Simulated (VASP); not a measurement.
# Mg (Pm-3m) in VASP: single point with PBEsol

Aim: the single point of Mg with PBEsol.

Everything below comes from runs of VASP 6.6.1. Logs are shortened: lines on timing, memory, paths and dates and some standing lists are left out, and cuts for length are marked.

**1. The cell of the first run**

Symmetry: Pm-3m, No. 221, cubic system. The conventional cell has a = 5.650 Å, b = 5.650 Å, c = 5.650 Å, α = 90.00°, β = 90.00°, γ = 90.00°.

This isn't the form of Mg at room conditions, which is hcp.

**2. Single point, PBEsol**

File INCAR:

```
PREC = Accurate ; ENCUT = 600
EDIFF = 1E-6 ; ISMEAR = 0
SIGMA = 0.15 ; LREAL = F
LASPH = T ; NELM = 120
ALGO = Normal ; ISIF = 2
LWAVE = F ; LCHARG = T
GGA = PS ; LELF = T
LVHAR = T ; NBANDS = 7
GGA_COMPAT = F
```

File KPOINTS:

```
regular mesh
0
Gamma
  4 4 4
```

File POSCAR:

```
Mg
1.0
    5.6502200000      0.0000000000      0.0000000000
    0.0000000000      5.6502200000      0.0000000000
    0.0000000000      0.0000000000      5.6502200000
Mg
1
Direct
    0.0000000000      0.0000000000      0.0000000000
```

Potentials or basis: VASP PAW PBE potentials, release 64 (Mg).

Command:

```bash
$ cat potpaw_PBE.64/Mg/POTCAR > POTCAR
$ mpirun -np 1 vasp_std > vasp.out
```

OUTCAR:

```text
PREC = Accurate
   ENCUT = 600
   EDIFF = 1E-6
   ISMEAR = 0
   LREAL = F
   LASPH = T
   NELM = 120
   ISIF = 2
   GGA = PS

 ion  position               nearest neighbor table
   1  0.000  0.000  0.000-

  LATTYP: Found a simple cubic cell.
 ALAT       =     5.6502200000

  Lattice vectors:

 A1 = (   5.6502200000,   0.0000000000,   0.0000000000)
 A2 = (   0.0000000000,   5.6502200000,   0.0000000000)
 A3 = (   0.0000000000,   0.0000000000,   5.6502200000)

Analysis of symmetry for initial positions (statically):
=====================================================================
 Subroutine PRICEL returns:
 Original cell was already a primitive cell.

 Routine SETGRP: Setting up the symmetry group for a
 simple cubic supercell.

 Subroutine GETGRP returns: Found 48 space group operations
 (whereof 48 operations were pure point group operations)
 out of a pool of 48 trial point group operations.

The static configuration has the point symmetry O_h .

Analysis of symmetry for dynamics (positions and initial velocities):
=====================================================================
 Subroutine PRICEL returns:
 Original cell was already a primitive cell.

 Routine SETGRP: Setting up the symmetry group for a
 simple cubic supercell.

 Subroutine GETGRP returns: Found 48 space group operations
 (whereof 48 operations were pure point group operations)
 out of a pool of 48 trial point group operations.

The dynamic configuration has the point symmetry O_h .

 Subroutine INISYM returns: Found 48 space group operations
 (whereof 48 operations are pure point group operations),
 and found     1 'primitive' translations

----------------------------------------------------------------------------------------

                                     Primitive cell

  volume of cell :     180.3832

  direct lattice vectors                    reciprocal lattice vectors
     5.650220000  0.000000000  0.000000000     0.176984259  0.000000000  0.000000000
     0.000000000  5.650220000  0.000000000     0.000000000  0.176984259  0.000000000
     0.000000000  0.000000000  5.650220000     0.000000000  0.000000000  0.176984259

  length of vectors
     5.650220000  5.650220000  5.650220000     0.176984259  0.176984259  0.176984259

  position of ions in fractional coordinates (direct lattice)
     0.000000000  0.000000000  0.000000000

  ion indices of the primitive-cell ions
[... 59 lines left out ...]
   EDIFF  = 0.1E-05   stopping-criterion for ELM
   LREAL  =      F    real-space projection
   EDIFFG = 0.1E-04   stopping-criterion for IOM
   NSW    =      0    number of steps for IOM
   IBRION =     -1    ionic relax: 0-MD 1-quasi-New 2-CG
   NFREE  =      0    steps in history (QN), initial steepest desc. (CG)
   ISIF   =      2    stress and relaxation
   ISYM   =      2    0-nonsym 1-usesym 2-fastsym
   POTIM  = 0.5000    time-step for ionic-motion
   TEBEG  =    0.0;   TEEND  =   0.0 temperature during run
   PSTRESS=    0.0 pullay stress
   NELECT =       2.0000    total number of electrons
   NUPDOWN=      -1.0000    fix difference up-down
   EMIN   =  10.00;   EMAX   =-10.00  energy-range for DOS
   EFERMI =   0.00;   METHOD = LEGACY
   ISMEAR =     0;   SIGMA  =   0.15  broadening in eV -4-tet -1-fermi 0-gaus
   EFERMI_NEDOS =   21; number of points for ismear=-14 and -15
   IALGO  =     38    algorithm
   IMIX   =      4    mixing-type and parameters
     AMIX     =   0.40;   BMIX     =  1.00
     AMIX_MAG =   1.60;   BMIX_MAG =  1.00
  volume/ion in A,a.u.               =     180.38      1217.29
  Fermi-wavevector in a.u.,A,eV,Ry     =   0.365050  0.689845  1.813137  0.133262
  Thomas-Fermi vector in A             =   1.288339
   LORBIT       =      0    0 simple, 1 ext, 2 COOP (PROOUT), +10 PAW based schemes
   GGA     = PS    functional components
   LHFCALC =     F    Hartree Fock is set to
   AEXX    =    0.0000 exact exchange contribution
   IVDW    =     0    specifies the selected vdW correction
   LEPSILON=     F    determine dielectric tensor
   LRPA    =     F    only Hartree local field effects (RPA)
 non-spin polarized calculation
 Gauss-broadening in eV      SIGMA  =   0.15
  energy-cutoff  :      600.00
  volume of cell :      180.38
 maximum number of plane-waves:      6062
 NGX is ok and might be reduce to    48

 number of electron       2.0000000 magnetization

 Free energy of the ion-electron system (eV)
  ---------------------------------------------------
  ext. energy  EPLUGINS =         0.00000000
  ---------------------------------------------------
  free energy    TOTEN  =        -0.04702290 eV

  energy without entropy =       -0.04702290  energy(sigma->0) =       -0.04702290

 E-fermi :  -2.6471     XC(G=0):  -3.1569

 val. band max:       -3.2871860605   @ k =   0.5000   0.5000   0.5000
 cond. band min:      -1.3940072398   @ k =   0.5000   0.0000   0.0000
 fundamental gap:      1.8931788207
 Fermi energy:        -2.6471197999

 k-point     1 :       0.0000    0.0000    0.0000
  band No.  band energies     occupation
      1      -4.2598      2.00000
      2       0.4782      0.00000
      3       0.4782      0.00000
      4       0.4782      0.00000
      5       1.4463      0.00000
      6       2.2209      0.00000
      7       2.2209      0.00000
[... 81 lines left out ...]
 k-point    10 :       0.5000    0.5000    0.5000
  band No.  band energies     occupation
      1      -3.2872      2.00000
      2      -0.5593      0.00000
      3      -0.5593      0.00000
      4      -0.5593      0.00000
      5       1.7611      0.00000
      6       1.7611      0.00000
      7       1.7611      0.00000

------------------------ aborting loop because EDIFF is reached ----------------------------------------

  FORCE on cell =-STRESS in cart. coord.  units (eV):
  Direction    XX          YY          ZZ          XY          YZ          ZX
  --------------------------------------------------------------------------------------
  -------------------------------------------------------------------------------------
  Total       -0.1283981     -0.1283981     -0.1283981      0.0000000     -0.0000000      0.0000000
  in kB       -1.1404415     -1.1404415     -1.1404415      0.0000000     -0.0000000      0.0000000
  external PRESSURE =      -1.1404415 kB  Pullay stress =       0.0000000 kB

 VOLUME and BASIS-vectors are now :
 -----------------------------------------------------------------------------
  energy-cutoff  :      600.00
  volume of cell :      180.38
      direct lattice vectors                 reciprocal lattice vectors
     5.650220000  0.000000000  0.000000000     0.176984259  0.000000000  0.000000000
     0.000000000  5.650220000  0.000000000     0.000000000  0.176984259  0.000000000
     0.000000000  0.000000000  5.650220000     0.000000000  0.000000000  0.176984259

 POSITION                                       TOTAL-FORCE (eV/Angst)
 -----------------------------------------------------------------------------------
      0.00000      0.00000      0.00000         0.000000      0.000000      0.000000
 -----------------------------------------------------------------------------------
    total drift:                                0.000000     -0.000000     -0.000000

  FREE ENERGIE OF THE ION-ELECTRON SYSTEM (eV)
  ---------------------------------------------------
  free  energy   TOTEN  =        -0.0470229037 eV

  energy  without entropy=       -0.0470229037  energy(sigma->0) =       -0.04702290
```

stdout:

```text
POSCAR found type information on POSCAR Mg
 POSCAR found :  1 types and       1 ions
 scaLAPACK will be used
 -----------------------------------------------------------------------------
|                                                                             |
|                                                                             |
|     You enforced a specific xc type in the INCAR file but a different       |
|     I HOPE YOU KNOW WHAT YOU ARE DOING!                                     |
|                                                                             |
 -----------------------------------------------------------------------------

 LDA part: xc-table for (Slater+PW92), standard interpolation
 POSCAR, INCAR and KPOINTS ok, starting setup
 FFT: planning ... GRIDC
 FFT: planning ... GRID_SOFT
 FFT: planning ... GRID
 WAVECAR not read
 entering main loop
```

Wall time 18 s (1 thread of Intel Xeon 8481C, shared host); peak memory 0.3 GiB.

What came out:

```
Free energy            : -0.0470 eV
Pressure               : -0.1 GPa
Band gap on the k mesh : 1.89 eV (least direct gap 2.52 eV)
```

Caveat: the nearest neighbours stand farther apart than a usual bond; the PAW data sets were made with another functional, which shifts forces and pressure a little. A k mesh can miss the band edges.
